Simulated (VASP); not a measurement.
Wanted: the native input for a VASP 6.6.1 run.

| Quantity | Value |
| --- | --- |
| Task | single point |
| Functional | PBEsol |
| Potentials or basis | VASP PAW PBE potentials, release 64 (Cr_pv, N) |
| Cutoff | 520 eV |
| k mesh | 7 × 6 × 10 |
| Occupations | fermi-dirac, width 0.05 eV |
| Spin | collinear spin, ferromagnetic start |
| Starting moments | [3.0, 3.0, 0.0, 0.0, 0.0, 0.0] μB |
| Dipole correction | no |
| Further INCAR settings | ALGO = Normal; EDIFF = 1e-06; NBANDS = 35 |

The structure of CrN2 lies in POSCAR:

```
CrN2
1.0
    3.9017860000      0.0000000000      0.0000000000
    0.0000000000      4.8095120000      0.0000000000
    0.0000000000      0.0000000000      2.7841700000
Cr N
2 4
Direct
   -0.0035960000      0.0086070000      0.0156060000
    0.4969750000      0.5086110000      0.4907700000
    0.8613350000      0.5905820000     -0.0056250000
    0.1260710000      0.4144760000     -0.0079130000
    0.3610540000      0.9124440000      0.4867560000
    0.6413560000      0.0859200000      0.4839660000
```

This cell differs from its parent crystal: atoms moved at random.

These files were run (other wordings do the same):

INCAR

```
SYSTEM = CrN2
  ALGO = Normal
  EDIFF = 1E-6
  ENCUT = 520
  GGA = PS
  ISIF = 2
  ISMEAR = -1
  ISPIN = 2
  LASPH = .TRUE.
  LCHARG = .FALSE.
  LMAXMIX = 4
  LORBIT = 11
  LREAL = .FALSE.
  LUSENCCL = .FALSE.
  LWAVE = .FALSE.
  MAGMOM = 3 3 0 0 0 0
  NBANDS = 35
  NELM = 150
  PREC = Accurate
  SIGMA = 0.05
```

KPOINTS

```
k-points
0
G
  7 6 10
  0 0 0
```

Potentials or basis: VASP PAW PBE potentials, release 64 (Cr_pv, N).

The run is started by

```console
$ cat potpaw_PBE.64/Cr_pv/POTCAR potpaw_PBE.64/N/POTCAR > POTCAR
$ mpirun -np 1 vasp_std > vasp.out
```

It gave:

- Pressure: -9.4 GPa
- Largest force: 0.959 eV/Å
- Net moment: 4.19 μB per cell
- Site moments: Cr +2.12, +2.22; N -0.09, -0.08 (each value once) μB
- Valence electrons inside the program's atomic spheres: Cr 10.91, 10.85; N 3.76, 3.73 (each value once)

Caveat: the cell differs from its parent crystal (atoms moved at random); the cell stands under tension; the PAW data sets were made with another functional, which shifts forces and pressure a little; the run started ferromagnetic, and an antiferromagnetic order may lie lower in energy.

It took 39 min on 1 × NVIDIA H100 80GB with 1 thread of Intel(R) Xeon(R) Platinum 8481C CPU @ 2.70GHz (Sapphire Rapids), on a shared host, peak memory 1.6 GiB.
